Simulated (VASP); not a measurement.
Wanted: the native input for a VASP 6.6.1 run.

```
Task                   : electric field gradients
Functional             : PBEsol
Potentials or basis    : VASP PAW PBE potentials, release 64 (Mn_pv, Hg)
Cutoff                 : 520 eV
k mesh                 : 4 × 4 × 4
Occupations            : gaussian, width 0.1 eV
Spin                   : no spin polarisation
Dipole correction      : no
Further INCAR settings : ALGO = Fast; EDIFF = 1e-08; NBANDS = 20
```

The structure of MnHg lies in POSCAR:

```
MnHg
1.0
    3.3150000000      0.0000000000      0.0000000000
    0.0000000000      3.3150000000      0.0000000000
    0.0000000000      0.0000000000      3.3150000000
Mn Hg
1 1
Direct
    0.5000000000      0.5000000000      0.5000000000
    0.0000000000      0.0000000000      0.0000000000
```

One way to write it, as run:

INCAR

```
  ALGO = Fast
  EDIFF = 1E-8
  ENCUT = 520
  GGA = PS
  ISIF = 2
  ISMEAR = 0
  LASPH = T
  LCHARG = F
  LEFG = T
  LREAL = F
  LWAVE = F
  NBANDS = 20
  NELM = 60
  PREC = Accurate
  SIGMA = 0.1
```

KPOINTS

```
k-points
0
Gamma
  4 4 4
```

Potentials or basis: VASP PAW PBE potentials, release 64 (Mn_pv, Hg).

Launch:

```bash
$ cat potpaw_PBE.64/Mn_pv/POTCAR potpaw_PBE.64/Hg/POTCAR > POTCAR
$ mpirun -np 1 vasp_std > vasp.out
```

Results of the run:

| Property | Result |
| --- | --- |
| Pressure | -20.3 GPa |
| Band gap on the k mesh | zero (an odd number of electrons rules out a gap without spin polarisation) |
| Largest electric field gradient by atom | zero within the noise of the run |

Caveat: the k points lie up to 0.47 Å⁻¹ apart, too coarse for converged energies and pressures of a metal; the PAW data sets were made with another functional, which shifts forces and pressure a little; spin-orbit coupling is left out, which moves the levels of the heavy elements; the run has no spin polarisation.

Run time: 21 s on 1 thread of AMD EPYC 7R13, on a shared host, peak memory 0.12 GiB.
